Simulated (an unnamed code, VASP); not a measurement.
**Two plane-wave programs on Ru2C5**

```xyz
7
Lattice="4.4920 0.0000 0.0000 0.0000 4.4920 0.0000 0.0000 0.0000 3.7963" Properties=species:S:1:pos:R:3 pbc="T T T"
Ru    2.2460    2.2460    3.3859
Ru    0.0000    0.0000    1.1754
C     3.0110    3.0110    1.4784
C     1.4810    1.4810    1.4784
C     1.4810    3.0110    1.4784
C     3.0110    1.4810    1.4784
C     0.0000    0.0000    3.2383
```

Alike in both runs: functional PBE; k mesh 4 × 4 × 3; occupations gaussian, width 0.2 eV; no spin polarisation.

The unnamed code relaxed the structure, and its values are those at the end. VASP's run is a single point on that final structure, the one shown.

|  | VASP | unnamed code |
| --- | --- | --- |
| version | VASP 6.6.1 | unnamed code |
| potentials or method | VASP PAW PBE potentials, release 64 (Ru_pv, C) | scalar-relativistic, plane waves, PAW |
| plane-wave cutoff (eV) | 600 | 420 |
| valence electrons in the cell | 48 | 52 |

|  | VASP | unnamed code | unnamed code less VASP |
| --- | --- | --- | --- |
| gap on the k mesh at the Fermi level (eV) | none | none | - |
| pressure (GPa) | 0.2 | 0.2 | -0.07 |
| rms of the force components (eV/Å) | 0.070 | 0.011 | -0.0586 |

A gap of «none» marks a metal or a gap that the smearing closes. VASP's potentials hold 48 valence electrons a cell and the unnamed code's 52, so a difference there can come from the potentials and not from the codes.

The k mesh is coarse, so the values compare programs but aren't converged.

How long it took:

- unnamed code: 87 s of wall time on 1 thread of an Intel Xeon Platinum 8259CL (Skylake/Cascade Lake), started by `dft run input.yaml --threads 1 --pin off --max-ram 2560MiB --backend cpu --events-out ev --progress --plain --runs-dir out`.

Each time is that of a single run on a host shared with other jobs, which can slow it. The unnamed code's time covers its whole relaxation, of 17 steps. The unnamed code was a development build.
